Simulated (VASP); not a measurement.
# Ge3Te2S (R-3m) in VASP: relaxation of cell and atoms with PBE

Aim: the relaxation of cell and atoms of Ge3Te2S with PBE.

Everything below comes from runs of VASP 6.6.1. Logs are shortened: lines on timing, memory, paths and dates and some standing lists are left out, and cuts for length are marked.

## 1. The cell of the first run

It takes space group R-3m (No. 166, trigonal). The conventional cell has a = 6.945 Å, b = 6.945 Å, c = 13.386 Å, α = 90.00°, β = 90.00°, γ = 120.00°. Ge (site symmetry 2/m) has 2 Te at 2.02 Å within 2.7 Å. Within 2.7 Å of Te (site symmetry 3m) lie 3 Ge at 2.02 Å and 1 S at 2.02 Å. Within 2.7 Å of S (site symmetry -3m) lie 2 Te at 2.02 Å.

The cell was generated, and may not be a known phase.

## 2. Relaxation of cell and atoms, PBE

Contents of INCAR:

```
  ALGO = All
  EDIFF = 1E-7
  EDIFFG = -0.04
  ENCUT = 620
  GGA = PE
  GGA_COMPAT = False
  IBRION = 2
  ISEARCH = 1
  ISIF = 3
  ISMEAR = 0
  KPAR = 4
  LASPH = True
  LCHARG = False
  LREAL = False
  LWAVE = False
  NELM = 300
  NELMIN = 4
  NSW = 90
  PREC = Accurate
  SIGMA = 0.1
```

Contents of KPOINTS:

```
k-points
0
Gamma
  3 3 3
```

Contents of POSCAR:

```
Ge3Te2S
1.0
    3.4722894200      2.0047272300      4.4619597300
   -3.4722894200      2.0047272300      4.4619597300
    0.0000000000     -4.0094544600      4.4619597300
Ge Te S
3 2 1
Direct
    0.0000000000      0.0000000000      0.5000000000
    0.5000000000      0.0000000000      0.0000000000
    0.0000000000      0.5000000000      0.0000000000
    0.1511543200      0.1511543200      0.1511543200
    0.8488456800      0.8488456800      0.8488456800
    0.0000000000      0.0000000000      0.0000000000
```

Potentials or basis: VASP PAW PBE potentials, release 64 (Ge_d, Te, S).

Started as:

```sh
$ cat potpaw_PBE.64/Ge_d/POTCAR potpaw_PBE.64/Te/POTCAR potpaw_PBE.64/S/POTCAR > POTCAR
$ mpirun -np 4 vasp_std > vasp.out
```

OUTCAR:

```text
EDIFF = 1E-7
   EDIFFG = -0.04
   ENCUT = 620
   GGA = PE
   IBRION = 2
   ISIF = 3
   ISMEAR = 0
   LASPH = True
   LREAL = False
   NELM = 300
   NELMIN = 4
   NSW = 90
   PREC = Accurate

 ion  position               nearest neighbor table
   1  0.000  0.000  0.500-   4 2.02   5 2.02
   2  0.500  0.000  0.000-   4 2.02   5 2.02
   3  0.000  0.500  0.000-   4 2.02   5 2.02
   4  0.151  0.151  0.151-   1 2.02   2 2.02   3 2.02   6 2.02
   5  0.849  0.849  0.849-   1 2.02   2 2.02   3 2.02   6 2.02
   6  0.000  0.000  0.000-   4 2.02   5 2.02

  LATTYP: Found a trigonal (rhomboedric) cell.
 ALAT       =     5.9987340094
 COS(alpha) =     0.3298953691

  Lattice vectors:

 A1 = (   3.4722894200,   2.0047272300,   4.4619597300)
 A2 = (  -3.4722894200,   2.0047272300,   4.4619597300)
 A3 = (   0.0000000000,  -4.0094544600,   4.4619597300)

Analysis of symmetry for initial positions (statically):
=====================================================================
 Subroutine PRICEL returns:
 Original cell was already a primitive cell.

 Routine SETGRP: Setting up the symmetry group for a
 trigonal (rhombohedral) supercell.

 Subroutine GETGRP returns: Found 12 space group operations
 (whereof 12 operations were pure point group operations)
 out of a pool of 12 trial point group operations.

The static configuration has the point symmetry D_3d.

Analysis of symmetry for dynamics (positions and initial velocities):
=====================================================================
 Subroutine PRICEL returns:
 Original cell was already a primitive cell.

 Routine SETGRP: Setting up the symmetry group for a
 trigonal (rhombohedral) supercell.

 Subroutine GETGRP returns: Found 12 space group operations
 (whereof 12 operations were pure point group operations)
 out of a pool of 12 trial point group operations.

The dynamic configuration has the point symmetry D_3d.

 Subroutine INISYM returns: Found 12 space group operations
 (whereof 12 operations are pure point group operations),
 and found     1 'primitive' translations

----------------------------------------------------------------------------------------

                                     Primitive cell

  volume of cell :     186.3580

  direct lattice vectors                    reciprocal lattice vectors
     3.472289420  2.004727230  4.461959730     0.143997213  0.083136830  0.074705590
    -3.472289420  2.004727230  4.461959730    -0.143997213  0.083136830  0.074705590
     0.000000000 -4.009454460  4.461959730     0.000000000 -0.166273660  0.074705590

  length of vectors
     5.998734009  5.998734009  5.998734008     0.182285093  0.182285093  0.182285093

  position of ions in fractional coordinates (direct lattice)
     0.000000000  0.000000000  0.500000000
     0.500000000  1.000000000  0.000000000
     1.000000000  0.500000000  0.000000000
     0.151154320  0.151154320  0.151154320
     0.848845680  0.848845680  0.848845680
     0.000000000  0.000000000  0.000000000

  ion indices of the primitive-cell ions
   primitive index   ion index
                 1           1
                 2           2
                 3           3
                 4           4
                 5           5
                 6           6

----------------------------------------------------------------------------------------

 KPOINTS: k-points

Automatic generation of k-mesh.
 Grid dimensions read from file:
 generate k-points for:    3    3    3

 Generating k-lattice:

  Cartesian coordinates                     Fractional coordinates (reciprocal lattice)
     0.047999071  0.027712277  0.024901863     0.333333333 -0.000000000  0.000000000
    -0.047999071  0.027712277  0.024901863    -0.000000000  0.333333333  0.000000000
     0.000000000 -0.055424553  0.024901863     0.000000000  0.000000000  0.333333333

  Length of vectors
     0.060761698  0.060761698  0.060761698

  Shift w.r.t. Gamma in fractional coordinates (k-lattice)
     0.000000000  0.000000000  0.000000000

 Subroutine IBZKPT returns following result:
 ===========================================

 Found      6 irreducible k-points:

 Following reciprocal coordinates:
            Coordinates               Weight
  0.000000  0.000000  0.000000      1.000000
  0.333333 -0.000000 -0.000000      6.000000
  0.333333  0.333333 -0.000000      6.000000
 -0.333333  0.333333  0.000000      6.000000
  0.333333  0.333333  0.333333      2.000000
 -0.333333  0.333333  0.333333      6.000000
   k-points           NKPTS =      6   k-points in BZ     NKDIM =      6   number of bands    NBANDS=     36
   number of dos      NEDOS =    301   number of ions     NIONS =      6
   total plane-waves  NPLWV = 125000
   dimension x,y,z NGX =    50 NGY =   50 NGZ =   50
   dimension x,y,z NGXF=   100 NGYF=  100 NGZF=  100
   ions per type =               3   2   1
   NGX,Y,Z   is equivalent  to a cutoff of  13.86, 13.86, 13.86 a.u.
   NGXF,Y,Z  is equivalent  to a cutoff of  27.71, 27.71, 27.71 a.u.
 SYSTEM =  unknown system
   PREC   = accura    normal or accurate (medium, high low for compatibility)
   ISTART =      0    job   : 0-new  1-cont  2-samecut
   ICHARG =      2    charge: 1-file 2-atom 10-const
   ISPIN  =      1    spin polarized calculation?
   LNONCOLLINEAR =      F non collinear calculations
   LSORBIT =      F    spin-orbit coupling
   LASPH  =      T    aspherical Exc in radial PAW
   ENCUT  =  620.0 eV  45.57 Ry    6.75 a.u.  12.18 12.18 12.18*2*pi/ulx,y,z
   NELM   =    300;   NELMIN=  4; NELMDL= -5     # of ELM steps
   EDIFF  = 0.1E-06   stopping-criterion for ELM
   LREAL  =      F    real-space projection
   EDIFFG = -.4E-01   stopping-criterion for IOM
   NSW    =     90    number of steps for IOM
   IBRION =      2    ionic relax: 0-MD 1-quasi-New 2-CG
   NFREE  =      1    steps in history (QN), initial steepest desc. (CG)
   ISIF   =      3    stress and relaxation
   ISYM   =      2    0-nonsym 1-usesym 2-fastsym
   POTIM  = 0.5000    time-step for ionic-motion
   TEBEG  =    0.0;   TEEND  =   0.0 temperature during run
   PSTRESS=    0.0 pullay stress
   NELECT =      60.0000    total number of electrons
   NUPDOWN=      -1.0000    fix difference up-down
   EMIN   =  10.00;   EMAX   =-10.00  energy-range for DOS
   EFERMI =   0.00;   METHOD = LEGACY
   ISMEAR =     0;   SIGMA  =   0.10  broadening in eV -4-tet -1-fermi 0-gaus
   EFERMI_NEDOS =   21; number of points for ismear=-14 and -15
   IALGO  =     58    algorithm
   IMIX   =      4    mixing-type and parameters
     AMIX     =   0.40;   BMIX     =  1.00
     AMIX_MAG =   1.60;   BMIX_MAG =  1.00
  volume/ion in A,a.u.               =      31.06       209.60
  Fermi-wavevector in a.u.,A,eV,Ry     =   1.122042  2.120352 17.129447  1.258979
  Thomas-Fermi vector in A             =   2.258700
   LORBIT       =      0    0 simple, 1 ext, 2 COOP (PROOUT), +10 PAW based schemes
   GGA     = PE    functional components
   LHFCALC =     F    Hartree Fock is set to
   AEXX    =    0.0000 exact exchange contribution
   IVDW    =     0    specifies the selected vdW correction
   LEPSILON=     F    determine dielectric tensor
   LRPA    =     F    only Hartree local field effects (RPA)
 conjugate gradient relaxation of ions
 non-spin polarized calculation
 Gauss-broadening in eV      SIGMA  =   0.10
  energy-cutoff  :      620.00
  volume of cell :      186.36
 maximum number of plane-waves:      6546
 NGX is ok and might be reduce to    50

--------------------------------------- Ionic step        1  -------------------------------------------

 number of electron      60.0000029 magnetization

 Free energy of the ion-electron system (eV)
  ---------------------------------------------------
  ext. energy  EPLUGINS =         0.00000000
  ---------------------------------------------------
  free energy    TOTEN  =         8.84048308 eV

  energy without entropy =        8.85543717  energy(sigma->0) =        8.84796013

------------------------ aborting loop because EDIFF is reached ----------------------------------------

  FORCE on cell =-STRESS in cart. coord.  units (eV):
  Direction    XX          YY          ZZ          XY          YZ          ZX
  --------------------------------------------------------------------------------------
  -------------------------------------------------------------------------------------
  Total       90.6592560     90.6592559     61.1315604     -0.0000000      0.0000000     -0.0000000
  in kB      779.4255354    779.4255343    525.5668451     -0.0000000      0.0000000     -0.0000000
  external PRESSURE =     694.8059716 kB  Pullay stress =       0.0000000 kB
[... 1068 lines left out ...]
     35       8.0710      0.00000
     36       8.5934      0.00000

[... ionic steps 4 to 70 ...]

--------------------------------------- Ionic step       71  -------------------------------------------

 number of electron      60.0000019 magnetization

------------------------ aborting loop because EDIFF is reached ----------------------------------------

  FORCE on cell =-STRESS in cart. coord.  units (eV):
  Direction    XX          YY          ZZ          XY          YZ          ZX
  --------------------------------------------------------------------------------------
  -------------------------------------------------------------------------------------
  Total        0.4918872      0.4918872     -0.0449704      0.0000000      0.0000000      0.0000000
  in kB        5.4107990      5.4107990     -0.4946784      0.0000000      0.0000000      0.0000000
  external PRESSURE =       3.4423066 kB  Pullay stress =       0.0000000 kB
[... 65 lines left out ...]
  energy  without entropy=      -22.8312030683  energy(sigma->0) =      -22.84422625

--------------------------------------- Ionic step       73  -------------------------------------------

 number of electron      60.0000017 magnetization

 Free energy of the ion-electron system (eV)
  ---------------------------------------------------
  ext. energy  EPLUGINS =         0.00000000
  ---------------------------------------------------
  free energy    TOTEN  =       -22.86001977 eV

  energy without entropy =      -22.83452948  energy(sigma->0) =      -22.84727463

 E-fermi :   6.1689     XC(G=0): -10.0835

 val. band max:        6.1646126122   @ k =  -0.3333   0.3333   0.3333
 cond. band min:       6.1727100801   @ k =   0.3333   0.3333  -0.0000
 fundamental gap:      0.0080974679
 Fermi energy:         6.1688781742

 k-point     1 :       0.0000    0.0000    0.0000
  band No.  band energies     occupation
      1     -18.9740      2.00000
      2     -18.9634      2.00000
      3     -18.9634      2.00000
      4     -18.9542      2.00000
      5     -18.9542      2.00000
      6     -18.9434      2.00000
[... 256 lines left out ...]
  FREE ENERGIE OF THE ION-ELECTRON SYSTEM (eV)
  ---------------------------------------------------
  free  energy   TOTEN  =       -22.8600197730 eV

  energy  without entropy=      -22.8345296890  energy(sigma->0) =      -22.84727473

 reached required accuracy - stopping structural energy minimisation
```

Run time: 62 min. Hardware: 4 MPI ranks of Intel Xeon 6975P-C (Granite Rapids), shared host; peak memory 0.43 GiB.

Results:

* Free energy: -22.8600 eV
* Relaxed volume: 24.31 Å³/atom
* Relaxed cell: a = 5.373 Å, b = 5.373 Å, c = 5.373 Å, α = 77.78°, β = 77.78°, γ = 77.78°
* Space group after relaxing (to 0.1 Å): R-3m (No. 166)
* Pressure after relaxing: 0.1 GPa
* Largest force after relaxing: 0.021 eV/Å
* Band gap on the k mesh: zero (bands 30 and 31 overlap by 1.36 eV)

Forces in eV/Å, atoms in the order of the input:
```
Ge   0.000  0.000  0.000
Ge   0.000  0.000  0.000
Ge   0.000  0.000  0.000
Te   0.000  0.000 -0.021
Te   0.000  0.000  0.021
S    0.000  0.000  0.000
```

Final structure:
```
Ge Te S
1.0
     3.37308    1.94745    3.70081
    -3.37308    1.94745    3.70081
     0.00000   -3.89489    3.70081
Ge Te S
3 2 1
Direct
  0.00000 0.00000 0.50000
  0.50000 0.00000 0.00000
  0.00000 0.50000 0.00000
  0.36423 0.36423 0.36423
  0.63577 0.63577 0.63577
  0.00000 0.00000 0.00000
```

Levels at points of the mesh, in eV from the Fermi level:
```
           k point  band 26  band 27  band 28  band 29  band 30  band 31  band 32  band 33  band 34  band 35
(0.00, 0.00, 0.00)    -2.40    -1.82    -1.82    -1.75    -1.75    -1.17    -1.17     2.35     4.10     4.10
```

Caveat: the k points lie up to 0.41 Å⁻¹ apart in the final cell, too coarse for converged energies and pressures of a metal; the volume moved by over 15 % at a fixed basis, so the end points are rough; spin-orbit coupling is left out, which moves the levels of the heavy elements.
